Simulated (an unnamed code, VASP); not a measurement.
Two plane-wave programs on C5N

INCAR

```
ALGO     = Normal         # electronic algorithm
DIPOL    = 0.5 0.5 0.323
EDIFF    = 1E-6           # SCF threshold, eV
ENCUT    = 520            # plane-wave cutoff, eV
GGA      = PE             # functional
IDIPOL   = 3            
ISIF     = 2              # what is computed and relaxed
ISMEAR   = 0              # smearing method
IVDW     = 12             # dispersion correction
LASPH    = T              # aspherical terms in the spheres
LCHARG   = F              # write CHGCAR
LDIPOL   = T            
LREAL    = F              # projectors in reciprocal space
LWAVE    = F              # write WAVECAR
NBANDS   = 37             # bands
NELM     = 80             # most SCF steps
PREC     = Accurate       # precision mode
SIGMA    = 0.05           # smearing width, eV
```

KPOINTS

```
k-points
0
Gamma
  8 7 1
```

Contents of POSCAR:

```
C5N
1.0
    3.6473242087      0.0000000000      0.0000000000
   -1.6658829526      3.9310150920      0.0000000000
    0.0000000000      0.0000000000     23.1309581756
C N
10 2
Direct
    0.5001799340      0.3333933113      0.1729284178
    0.4998200660      0.6666066887      0.1729284178
    0.5001799340      0.8333933113      0.2262110668
    0.4998200660      0.1666066887      0.2262110668
    0.5000212336      0.3353169660      0.2794744906
    0.4999787664      0.6646830340      0.2794744906
    0.5001286265      0.8366480411      0.3329734377
    0.4998713735      0.1633519589      0.3329734377
    0.4997623706      0.3544335280      0.3817809063
    0.5002376294      0.6455664720      0.3817809063
    0.7497623706      1.1044335280      0.5201236405
    0.7497623706      1.1044335280      0.5676789554
```

Input for the unnamed code:

```yaml
crystal:
  lattice:
    - [3.6473242087, 0.0, 0.0]
    - [-1.6658829526, 3.931015092, 0.0]
    - [0.0, 0.0, 23.1309581756]
  atoms:
    - { symbol: C, position: [0.500179934, 0.3333933113, 0.1729284178] }
    - { symbol: C, position: [0.499820066, 0.6666066887, 0.1729284178] }
    - { symbol: C, position: [0.500179934, 0.8333933113, 0.2262110668] }
    - { symbol: C, position: [0.499820066, 0.1666066887, 0.2262110668] }
    - { symbol: C, position: [0.5000212336, 0.335316966, 0.2794744906] }
    - { symbol: C, position: [0.4999787664, 0.664683034, 0.2794744906] }
    - { symbol: C, position: [0.5001286265, 0.8366480411, 0.3329734377] }
    - { symbol: C, position: [0.4998713735, 0.1633519589, 0.3329734377] }
    - { symbol: C, position: [0.4997623706, 0.354433528, 0.3817809063] }
    - { symbol: C, position: [0.5002376294, 0.645566472, 0.3817809063] }
    - { symbol: "N", position: [0.7497623706, 1.104433528, 0.5201236405] }
    - { symbol: "N", position: [0.7497623706, 1.104433528, 0.5676789554] }
basis:
  ecutwfc: 420
kpoints:
  mp_grid: { grid: [8, 7, 1] }
hamiltonian:
  xc: pbe
  pseudopotentials: { kind: paw, paw: { folder: soft_1 } }
  dispersion: d3bj
scf:
  occupations: { method: gaussian, width: 0.05 }
output:
  forces: true
  eigenvalues: true
efield:
  axis: 3
  dipole_correction: true
  ramp_width: 0.04
```

Alike in both runs: task single point; functional PBE; dispersion D3(BJ); k mesh 8 × 7 × 1; occupations gaussian, width 0.05 eV; no spin polarisation.

|  | VASP | unnamed code |
| --- | --- | --- |
| version | VASP 6.6.1 | unnamed code |
| potentials or method | VASP PAW PBE potentials, release 64 (C, N) | scalar-relativistic, plane waves, PAW |
| plane-wave cutoff (eV) | 520 | 420 |
| valence electrons in the cell | 50 | 50 |

VASP gave:

```
gap on the k mesh at the Fermi level (eV) : none
rms of the force components (eV/Å)        : 1.700
```

Problem. Estimate the unnamed code's values.

Solution. gap on the k mesh at the Fermi level (eV): none; rms of the force components (eV/Å): 1.632.

Atom by atom the forces differ by 0.424 eV/Å (rms over components). A gap of «none» marks a metal or a gap that the smearing closes.

Noted on VASP's run: the standard files for N, O and F lose accuracy on very short bonds.

Cost of the runs:

- unnamed code: 22 s of wall time on 1 thread of an Intel Xeon Platinum 8488C (Sapphire Rapids), started by `dft run input.yaml --threads 1 --pin off --max-ram 3072MiB --backend cpu --events-out ev --progress --plain --runs-dir out`.

Each run was timed once on a shared host, so it is rough. A time includes anything else that the run computed. The unnamed code was a development build.
